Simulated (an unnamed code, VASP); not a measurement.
# La in VASP and in the unnamed code

```
CELL_PARAMETERS angstrom
3.79631 0.00000 0.00000
-1.89816 3.28770 0.00000
0.00000 0.00000 12.04126
ATOMIC_POSITIONS crystal
La 0.00000 0.00000 0.00000
La 0.00000 0.00000 0.50000
La 0.33333 0.66667 0.25000
La 0.66667 0.33333 0.75000
```

Alike in both runs: task single point; functional RPBE; k mesh 6 × 6 × 2; occupations gaussian, width 0.1 eV; no spin polarisation.

|  | VASP | unnamed code |
| --- | --- | --- |
| version | VASP 6.6.1 | unnamed code |
| potentials or method | VASP PAW PBE potentials, release 64 (La) | scalar-relativistic, plane waves, PAW |
| plane-wave cutoff (eV) | 520 | 420 |
| valence electrons in the cell | 44 | 44 |

```csv
,VASP,unnamed code,unnamed code less VASP
gap on the k mesh at the Fermi level (eV),none,none,-
pressure (GPa),1.2,1.1,-0.05
"traceless stress, the component that is largest in VASP (GPa)",0.42,0.43,+0.005
```

VASP's potentials were made for PBE, not for RPBE. A gap of «none» marks a metal or a gap that the smearing closes. With one functional, cell and mesh, what is left measures potentials, basis and numerics.

Neither program's run includes spin-orbit coupling.

Run times:

|  | VASP | unnamed code |
| --- | --- | --- |
| wall time | not given | 1.6 s |
| run on | 1 core | 5 threads |
| processor | Intel Xeon 6975P-C (Granite Rapids) | Intel Xeon at 2.3 GHz |
| launch command | `mpirun -np 1 vasp_std > vasp.out` | `dft run input.yaml --threads 5 --pin off --max-ram 6144MiB --backend cpu --events-out ev --progress --plain --runs-dir out` |

Each run was timed once on a host shared with other jobs, which can slow it. A run may also have computed things that aren't shown. The unnamed code was a development build.
